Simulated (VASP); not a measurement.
# SiGeTe2S2 (P4/mmm) in VASP: notebook, part 2 of 3

VASP 6.6.1. Earlier steps stand in the parts before.

## Step 4: Single point, PBE

This run uses another cell than the first one, of 26.11 Å³/atom, 1.058 times its volume.

Contents of INCAR:

```
SYSTEM = SiGeTe2S2
  PREC = Accurate
  ENCUT = 520
  EDIFF = 1E-6
  ISMEAR = 0
  SIGMA = 0.1
  LREAL = .FALSE.
  LASPH = .TRUE.
  NELM = 80
  ALGO = Normal
  ISIF = 2
  LWAVE = .FALSE.
  LCHARG = .FALSE.
  GGA = PE
  NBANDS = 30
```

Contents of KPOINTS:

```
regular mesh
0
G
  6 6 2
  0 0 0
```

Contents of POSCAR:

```
SiGeTe2S2
1.0
    3.4630907377      0.0000000000      0.0000000000
    0.0000000000      3.4630907377      0.0000000000
    0.0000000000      0.0000000000     13.0619703563
Si Ge Te S
1 1 2 2
Direct
    0.5000000000      0.5000000000      0.0000000000
    0.0000000000      0.0000000000      0.0000000000
    0.0000000000      0.0000000000      0.2141906994
    0.0000000000      0.0000000000      0.7858093006
    0.5000000000      0.0000000000      0.5000000000
    0.0000000000      0.5000000000      0.5000000000
```

Potentials or basis: VASP PAW PBE potentials, release 64 (Si, Ge_d, Te, S).

Command:

```bash
cat potpaw_PBE.64/Si/POTCAR potpaw_PBE.64/Ge_d/POTCAR potpaw_PBE.64/Te/POTCAR potpaw_PBE.64/S/POTCAR > POTCAR
mpirun -np 1 vasp_std > vasp.out
```

OUTCAR:

```text
SYSTEM = SiGeTe2S2
   PREC = Accurate
   ENCUT = 520
   EDIFF = 1E-6
   ISMEAR = 0
   LREAL = .FALSE.
   LASPH = .TRUE.
   NELM = 80
   ISIF = 2
   GGA = PE

 ion  position               nearest neighbor table
   1  0.500  0.500  0.000-   2 2.45   2 2.45   2 2.45   2 2.45
   2  0.000  0.000  0.000-   1 2.45   1 2.45   1 2.45   1 2.45   4 2.80   3 2.80
   3  0.000  0.000  0.214-   2 2.80
   4  0.000  0.000  0.786-   2 2.80
   5  0.500  0.000  0.500-   6 2.45   6 2.45   6 2.45   6 2.45
   6  0.000  0.500  0.500-   5 2.45   5 2.45   5 2.45   5 2.45

  LATTYP: Found a simple tetragonal cell.
 ALAT       =     3.4630907377
 C/A-ratio  =     3.7717667095

  Lattice vectors:

 A1 = (   3.4630907377,   0.0000000000,   0.0000000000)
 A2 = (   0.0000000000,   3.4630907377,   0.0000000000)
 A3 = (   0.0000000000,   0.0000000000,  13.0619703563)

Analysis of symmetry for initial positions (statically):
=====================================================================
 Subroutine PRICEL returns:
 Original cell was already a primitive cell.

 Routine SETGRP: Setting up the symmetry group for a
 simple tetragonal supercell.

 Subroutine GETGRP returns: Found 16 space group operations
 (whereof 16 operations were pure point group operations)
 out of a pool of 16 trial point group operations.

The static configuration has the point symmetry D_4h.

Analysis of symmetry for dynamics (positions and initial velocities):
=====================================================================
 Subroutine PRICEL returns:
 Original cell was already a primitive cell.

 Routine SETGRP: Setting up the symmetry group for a
 simple tetragonal supercell.

 Subroutine GETGRP returns: Found 16 space group operations
 (whereof 16 operations were pure point group operations)
 out of a pool of 16 trial point group operations.

[... 122 lines left out ...]
     AMIX     =   0.40;   BMIX     =  1.00
     AMIX_MAG =   1.60;   BMIX_MAG =  1.00
  volume/ion in A,a.u.               =      26.11       176.19
  Fermi-wavevector in a.u.,A,eV,Ry     =   1.055632  1.994855 15.161767  1.114358
  Thomas-Fermi vector in A             =   2.190837
   LORBIT       =      0    0 simple, 1 ext, 2 COOP (PROOUT), +10 PAW based schemes
   GGA     = PE    functional components
   LHFCALC =     F    Hartree Fock is set to
   AEXX    =    0.0000 exact exchange contribution
   IVDW    =     0    specifies the selected vdW correction
   LEPSILON=     F    determine dielectric tensor
   LRPA    =     F    only Hartree local field effects (RPA)
 non-spin polarized calculation
 Gauss-broadening in eV      SIGMA  =   0.10
  energy-cutoff  :      520.00
  volume of cell :      156.65
 maximum number of plane-waves:      4249
 NGX is ok and might be reduce to    28
   NGX = 13   NGY = 13   NGZ = 49

 number of electron      41.9999990 magnetization

 Free energy of the ion-electron system (eV)
  ---------------------------------------------------
  ext. energy  EPLUGINS =         0.00000000
  ---------------------------------------------------
  free energy    TOTEN  =       -21.32355568 eV

  energy without entropy =      -21.28290059  energy(sigma->0) =      -21.30322814

 E-fermi :   4.8058     XC(G=0):  -9.2153

 val. band max:        4.7850025240   @ k =   0.3333   0.1667   0.0000
 cond. band min:       4.8100421907   @ k =   0.1667   0.1667   0.0000
 fundamental gap:      0.0250396668
 Fermi energy:         4.8057674620

 k-point     1 :       0.0000    0.0000    0.0000
  band No.  band energies     occupation
      1     -19.7628      2.00000
      2     -19.7021      2.00000
      3     -19.7021      2.00000
      4     -19.6917      2.00000
      5     -19.6790      2.00000
      6     -11.0206      2.00000
[... 649 lines left out ...]
     29       9.9526      0.00000
     30      10.6538      0.00000

------------------------ aborting loop because EDIFF is reached ----------------------------------------

  FORCE on cell =-STRESS in cart. coord.  units (eV):
  Direction    XX          YY          ZZ          XY          YZ          ZX
  --------------------------------------------------------------------------------------
  -------------------------------------------------------------------------------------
  Total        0.1431012      0.1431012     -0.0465901      0.0000000     -0.0000000      0.0000000
  in kB        1.4635832      1.4635832     -0.4765051      0.0000000     -0.0000000      0.0000000
  external PRESSURE =       0.8168871 kB  Pullay stress =       0.0000000 kB

 VOLUME and BASIS-vectors are now :
 -----------------------------------------------------------------------------
  energy-cutoff  :      520.00
  volume of cell :      156.65
      direct lattice vectors                 reciprocal lattice vectors
     3.463090738  0.000000000  0.000000000     0.288759399  0.000000000  0.000000000
     0.000000000  3.463090738  0.000000000     0.000000000  0.288759399  0.000000000
     0.000000000  0.000000000 13.061970356     0.000000000  0.000000000  0.076558128

 POSITION                                       TOTAL-FORCE (eV/Angst)
 -----------------------------------------------------------------------------------
      1.73155      1.73155      0.00000         0.000000     -0.000000      0.000000
      0.00000      0.00000      0.00000         0.000000     -0.000000      0.000000
      0.00000      0.00000      2.79775        -0.000000      0.000000      0.000547
      0.00000      0.00000     10.26422         0.000000      0.000000     -0.000547
      1.73155      0.00000      6.53099         0.000000     -0.000000      0.000000
      0.00000      1.73155      6.53099         0.000000     -0.000000      0.000000
 -----------------------------------------------------------------------------------
    total drift:                               -0.000000     -0.000000     -0.000000

  FREE ENERGIE OF THE ION-ELECTRON SYSTEM (eV)
  ---------------------------------------------------
  free  energy   TOTEN  =       -21.3235556845 eV

  energy  without entropy=      -21.2829005950  energy(sigma->0) =      -21.30322814
```

Run time: 63 s. Hardware: 1 thread of Intel Xeon 6975P-C (Granite Rapids), shared host; peak memory 0.31 GiB.

What came out:

```
Free energy            : -21.3236 eV
Pressure               : 0.1 GPa
Band gap on the k mesh : zero (band 21 reaches 5.98 eV, above the bottom of band 22 at 3.39 eV)
```

Stress tensor (GPa, compression positive):
```
 0.15  0.00  0.00
 0.00  0.15  0.00
 0.00  0.00 -0.05
```

Caveat: spin-orbit coupling is left out, which moves the levels of the heavy elements; this functional lacks dispersion, which binds the layers, so the pressure and a relaxed spacing across them are unreliable.

## Step 5: Relaxation of cell and atoms, PBE

Contents of INCAR:

```
SYSTEM = SiGeTe2S2
PREC = Accurate ; ENCUT = 600
EDIFF = 1E-6 ; ISMEAR = 0
SIGMA = 0.1 ; LREAL = .False.
LASPH = .True. ; NELM = 100
ALGO = Normal ; ISIF = 3
LWAVE = .False. ; LCHARG = .False.
GGA = PE ; IBRION = 2
NSW = 90 ; EDIFFG = -0.04
```

Contents of KPOINTS:

```
regular mesh
0
Gamma
  4 4 2
  0 0 0
```

Contents of POSCAR:

```
SiGeTe2S2
1.0
    4.0803935700      0.0000000000      0.0000000000
    0.0000000000      4.0803935700      0.0000000000
    0.0000000000      0.0000000000      8.8926164100
Si Ge Te S
1 1 2 2
Direct
    0.5000000000      0.5000000000      0.0000000000
    0.0000000000      0.0000000000      0.0000000000
    0.0000000000      0.0000000000      0.2218558700
    0.0000000000      0.0000000000      0.7781441300
    0.5000000000      0.0000000000      0.5000000000
    0.0000000000      0.5000000000      0.5000000000
```

Potentials or basis: VASP PAW PBE potentials, release 64 (Si, Ge_d, Te, S).

Command:

```bash
cat potpaw_PBE.64/Si/POTCAR potpaw_PBE.64/Ge_d/POTCAR potpaw_PBE.64/Te/POTCAR potpaw_PBE.64/S/POTCAR > POTCAR
mpirun -np 1 vasp_std > vasp.out
```

OUTCAR:

```text
SYSTEM = SiGeTe2S2
   PREC = Accurate
   ENCUT = 600
   EDIFF = 1E-6
   ISMEAR = 0
   LREAL = .False.
   LASPH = .True.
   NELM = 100
   ISIF = 3
   GGA = PE
   IBRION = 2
   NSW = 90
   EDIFFG = -0.04

 ion  position               nearest neighbor table
   1  0.500  0.500  0.000-   2 2.89   2 2.89   2 2.89   2 2.89
   2  0.000  0.000  0.000-   3 1.97   4 1.97   1 2.89   1 2.89   1 2.89   1 2.89
   3  0.000  0.000  0.222-   2 1.97   5 3.21   6 3.21   6 3.21   5 3.21
   4  0.000  0.000  0.778-   2 1.97   5 3.21   6 3.21   6 3.21   5 3.21
   5  0.500  0.000  0.500-   3 3.21   4 3.21   3 3.21   4 3.21
   6  0.000  0.500  0.500-   3 3.21   4 3.21   3 3.21   4 3.21

  LATTYP: Found a simple tetragonal cell.
 ALAT       =     4.0803935700
 C/A-ratio  =     2.1793526182

  Lattice vectors:

 A1 = (   4.0803935700,   0.0000000000,   0.0000000000)
 A2 = (   0.0000000000,   4.0803935700,   0.0000000000)
 A3 = (   0.0000000000,   0.0000000000,   8.8926164100)

Analysis of symmetry for initial positions (statically):
=====================================================================
 Subroutine PRICEL returns:
 Original cell was already a primitive cell.

 Routine SETGRP: Setting up the symmetry group for a
 simple tetragonal supercell.

 Subroutine GETGRP returns: Found 16 space group operations
 (whereof 16 operations were pure point group operations)
 out of a pool of 16 trial point group operations.

The static configuration has the point symmetry D_4h.

Analysis of symmetry for dynamics (positions and initial velocities):
=====================================================================
 Subroutine PRICEL returns:
 Original cell was already a primitive cell.

 Routine SETGRP: Setting up the symmetry group for a
 simple tetragonal supercell.

 Subroutine GETGRP returns: Found 16 space group operations
 (whereof 16 operations were pure point group operations)
 out of a pool of 16 trial point group operations.

The dynamic configuration has the point symmetry D_4h.

 Subroutine INISYM returns: Found 16 space group operations
 (whereof 16 operations are pure point group operations),
 and found     1 'primitive' translations

----------------------------------------------------------------------------------------

                                     Primitive cell

  volume of cell :     148.0586

  direct lattice vectors                    reciprocal lattice vectors
     4.080393570  0.000000000  0.000000000     0.245074399  0.000000000  0.000000000
     0.000000000  4.080393570  0.000000000     0.000000000  0.245074399  0.000000000
     0.000000000  0.000000000  8.892616410     0.000000000  0.000000000  0.112452843

  length of vectors
     4.080393570  4.080393570  8.892616410     0.245074399  0.245074399  0.112452843

  position of ions in fractional coordinates (direct lattice)
     0.500000000  0.500000000  0.000000000
     0.000000000  0.000000000  0.000000000
     0.000000000  0.000000000  0.221855870
     0.000000000  0.000000000  0.778144130
     0.500000000  0.000000000  0.500000000
     0.000000000  0.500000000  0.500000000

  ion indices of the primitive-cell ions
   primitive index   ion index
                 1           1
                 2           2
[... 22 lines left out ...]

  Shift w.r.t. Gamma in fractional coordinates (k-lattice)
     0.000000000  0.000000000  0.000000000

 Subroutine IBZKPT returns following result:
 ===========================================

 Found     12 irreducible k-points:

 Following reciprocal coordinates:
            Coordinates               Weight
  0.000000  0.000000  0.000000      1.000000
  0.250000  0.000000  0.000000      4.000000
  0.500000  0.000000  0.000000      2.000000
  0.250000  0.250000  0.000000      4.000000
  0.500000  0.250000  0.000000      4.000000
  0.500000  0.500000  0.000000      1.000000
  0.000000  0.000000  0.500000      1.000000
  0.250000  0.000000  0.500000      4.000000
  0.500000  0.000000  0.500000      2.000000
  0.250000  0.250000  0.500000      4.000000
  0.500000  0.250000  0.500000      4.000000
  0.500000  0.500000  0.500000      1.000000
   k-points           NKPTS =     12   k-points in BZ     NKDIM =     12   number of bands    NBANDS=     25
   number of dos      NEDOS =    301   number of ions     NIONS =      6
   total plane-waves  NPLWV =  93312
   dimension x,y,z NGX =    36 NGY =   36 NGZ =   72
   dimension x,y,z NGXF=    72 NGYF=   72 NGZF=  144
   ions per type =               1   1   2   2
   NGX,Y,Z   is equivalent  to a cutoff of  14.67, 14.67, 13.46 a.u.
   NGXF,Y,Z  is equivalent  to a cutoff of  29.33, 29.33, 26.92 a.u.
 SYSTEM =  SiGeTe2S2
   PREC   = accura    normal or accurate (medium, high low for compatibility)
   ISTART =      0    job   : 0-new  1-cont  2-samecut
   ICHARG =      2    charge: 1-file 2-atom 10-const
   ISPIN  =      1    spin polarized calculation?
   LNONCOLLINEAR =      F non collinear calculations
   LSORBIT =      F    spin-orbit coupling
   LASPH  =      T    aspherical Exc in radial PAW
   ENCUT  =  600.0 eV  44.10 Ry    6.64 a.u.   8.15  8.15 17.76*2*pi/ulx,y,z
   NELM   =    100;   NELMIN=  2; NELMDL= -5     # of ELM steps
   EDIFF  = 0.1E-05   stopping-criterion for ELM
   LREAL  =      F    real-space projection
   EDIFFG = -.4E-01   stopping-criterion for IOM
   NSW    =     90    number of steps for IOM
   IBRION =      2    ionic relax: 0-MD 1-quasi-New 2-CG
   NFREE  =      1    steps in history (QN), initial steepest desc. (CG)
   ISIF   =      3    stress and relaxation
   ISYM   =      2    0-nonsym 1-usesym 2-fastsym
   POTIM  = 0.5000    time-step for ionic-motion
   TEBEG  =    0.0;   TEEND  =   0.0 temperature during run
   PSTRESS=    0.0 pullay stress
   NELECT =      42.0000    total number of electrons
   NUPDOWN=      -1.0000    fix difference up-down
   EMIN   =  10.00;   EMAX   =-10.00  energy-range for DOS
   EFERMI =   0.00;   METHOD = LEGACY
   ISMEAR =     0;   SIGMA  =   0.10  broadening in eV -4-tet -1-fermi 0-gaus
   EFERMI_NEDOS =   21; number of points for ismear=-14 and -15
   IALGO  =     38    algorithm
   IMIX   =      4    mixing-type and parameters
     AMIX     =   0.40;   BMIX     =  1.00
     AMIX_MAG =   1.60;   BMIX_MAG =  1.00
  volume/ion in A,a.u.               =      24.68       166.52
  Fermi-wavevector in a.u.,A,eV,Ry     =   1.075672  2.032726 15.742909  1.157071
  Thomas-Fermi vector in A             =   2.211535
   LORBIT       =      0    0 simple, 1 ext, 2 COOP (PROOUT), +10 PAW based schemes
   GGA     = PE    functional components
   LHFCALC =     F    Hartree Fock is set to
   AEXX    =    0.0000 exact exchange contribution
   IVDW    =     0    specifies the selected vdW correction
   LEPSILON=     F    determine dielectric tensor
   LRPA    =     F    only Hartree local field effects (RPA)
 conjugate gradient relaxation of ions
 non-spin polarized calculation
 Gauss-broadening in eV      SIGMA  =   0.10
  energy-cutoff  :      600.00
  volume of cell :      148.06
 maximum number of plane-waves:      4984
 NGX is ok and might be reduce to    36
   NGX = 17   NGY = 17   NGZ = 35

--------------------------------------- Ionic step        1  -------------------------------------------

 number of electron      41.9999997 magnetization

 Free energy of the ion-electron system (eV)
  ---------------------------------------------------
  ext. energy  EPLUGINS =         0.00000000
  ---------------------------------------------------
  free energy    TOTEN  =       -13.02026357 eV

  energy without entropy =      -12.98796588  energy(sigma->0) =      -13.00411472

------------------------ aborting loop because EDIFF is reached ----------------------------------------

  FORCE on cell =-STRESS in cart. coord.  units (eV):
  Direction    XX          YY          ZZ          XY          YZ          ZX
  --------------------------------------------------------------------------------------
  -------------------------------------------------------------------------------------
  Total       -3.3394721     -3.3394721     70.6565246      0.0000000      0.0000000      0.0000000
  in kB      -36.1372192    -36.1372192    764.5910074      0.0000000      0.0000000      0.0000000
  external PRESSURE =     230.7721897 kB  Pullay stress =       0.0000000 kB
[... 790 lines left out ...]
     24       6.9121      0.00000
     25       9.4103      0.00000

[... ionic steps 4 to 28 ...]

--------------------------------------- Ionic step       29  -------------------------------------------

 number of electron      41.9999990 magnetization

------------------------ aborting loop because EDIFF is reached ----------------------------------------
[... 75 lines left out ...]
--------------------------------------- Ionic step       31  -------------------------------------------

 number of electron      41.9999973 magnetization

 Free energy of the ion-electron system (eV)
  ---------------------------------------------------
  ext. energy  EPLUGINS =         0.00000000
  ---------------------------------------------------
  free energy    TOTEN  =       -21.77958351 eV

  energy without entropy =      -21.76228431  energy(sigma->0) =      -21.77093391

 E-fermi :   4.6863     XC(G=0):  -9.1852

 val. band max:        4.6541309922   @ k =   0.2500   0.0000   0.0000
 cond. band min:       4.7288274253   @ k =   0.2500   0.0000   0.5000
 fundamental gap:      0.0746964331
 Fermi energy:         4.6862897241
[... 367 lines left out ...]
  FREE ENERGIE OF THE ION-ELECTRON SYSTEM (eV)
  ---------------------------------------------------
  free  energy   TOTEN  =       -21.7795835134 eV

  energy  without entropy=      -21.7622843122  energy(sigma->0) =      -21.77093391

 reached required accuracy - stopping structural energy minimisation
```

Run time: 12 min. Hardware: 1 thread of Intel Xeon 6975P-C (Granite Rapids), shared host; peak memory 0.37 GiB.

What came out:

| Item | Value |
| --- | --- |
| Free energy | -21.7796 eV |
| Relaxed volume | 26.15 Å³/atom |
| Relaxed cell | a = 3.454 Å, b = 3.454 Å, c = 13.156 Å, α = 90.00°, β = 90.00°, γ = 90.00° |
| Space group after relaxing (to 0.05 Å) | P4/mmm (No. 123) |
| Energy gained by relaxing | 1459.9 meV/atom |
| Ionic steps | 31 |
| Pressure after relaxing | 0.0 GPa |
| Largest force after relaxing | 0.031 eV/Å |
| Band gap on the k mesh | zero (band 21 reaches 6.13 eV, above the bottom of band 22 at 3.28 eV) |

Forces on the atoms (eV/Å):
```
Si   0.000  0.000  0.000
Ge   0.000  0.000  0.000
Te   0.000  0.000  0.031
Te   0.000  0.000 -0.031
S    0.000  0.000  0.000
S    0.000  0.000  0.000
```

Stress tensor (GPa, compression positive):
```
-0.06  0.00  0.00
 0.00 -0.06  0.00
 0.00  0.00  0.20
```

Step by step:
| step | energy change (eV) | largest force (eV/Å) | pressure (GPa) | volume (Å³) |
| --- | --- | --- | --- | --- |
| 1 | 0.0000 | 16.1396 | 23.08 | 148.06 |
| 2 | -4.9321 | 0.1484 | -7.87 | 219.87 |
| 3 | -4.9670 | 0.1176 | -7.93 | 217.69 |
| 4 | -5.0062 | 0.0855 | -8.00 | 215.47 |
| 5 | -6.0931 | 0.1519 | -7.69 | 182.71 |
| 6 | -6.7423 | 0.3576 | -4.44 | 165.62 |
| 7 | -7.1791 | 0.0729 | -1.78 | 151.15 |
| 8 | -7.3135 | 0.2546 | 0.72 | 142.08 |
| 9 | -7.3292 | 0.4190 | 2.25 | 137.96 |
| 10 | -7.6739 | 1.0768 | 2.95 | 134.08 |
| 11 | -6.7745 | 1.6996 | 17.20 | 120.00 |
| 12 | -7.9269 | 1.5584 | 4.94 | 130.67 |
| 13 | -7.8590 | 1.4055 | 7.91 | 127.08 |
| 14 | -7.9474 | 1.5207 | 6.32 | 129.09 |
| 15 | -8.1711 | 1.1630 | 3.99 | 134.06 |
| 16 | -8.1915 | 1.0709 | 3.15 | 135.83 |
| 17 | -8.3344 | 0.9382 | 1.07 | 139.73 |
| 18 | -8.3804 | 0.8539 | -0.79 | 143.12 |
| 19 | -8.3813 | 0.8416 | -1.06 | 143.63 |
| 20 | -8.4308 | 0.7123 | -0.79 | 142.85 |
| 21 | -8.5202 | 0.2786 | 0.10 | 140.53 |
| 22 | -8.5288 | 0.0857 | 0.59 | 139.51 |
| 23 | -8.5712 | 0.1380 | 0.49 | 140.78 |
| 24 | -8.6536 | 0.4338 | 0.32 | 144.37 |
| 25 | -8.5884 | 0.5282 | 1.47 | 150.62 |
| 26 | -8.6766 | 0.4295 | 0.36 | 145.95 |
| 27 | -8.7090 | 0.3475 | 0.11 | 148.58 |
| 28 | -8.7544 | 0.0705 | -0.49 | 156.62 |
| 29 | -8.7544 | 0.0418 | -0.61 | 157.38 |
| 30 | -8.7552 | 0.0994 | 0.62 | 156.48 |
| 31 | -8.7593 | 0.0311 | 0.03 | 156.91 |

Final structure:
```xyz
6
Lattice="3.4535 0.0000 0.0000 0.0000 3.4535 0.0000 0.0000 0.0000 13.1561" Properties=species:S:1:pos:R:3 pbc="T T T"
Si    1.7268    1.7268    0.0000
Ge    0.0000    0.0000    0.0000
Te    0.0000    0.0000    2.7867
Te    0.0000    0.0000   10.3694
S     1.7268    0.0000    6.5781
S     0.0000    1.7268    6.5781
```

Caveat: the k points lie up to 0.45 Å⁻¹ apart in the final cell; spin-orbit coupling is left out, which moves the levels of the heavy elements; this functional lacks dispersion, which binds the layers, so the pressure and a relaxed spacing across them are unreliable.

[end of part 2 of 3]
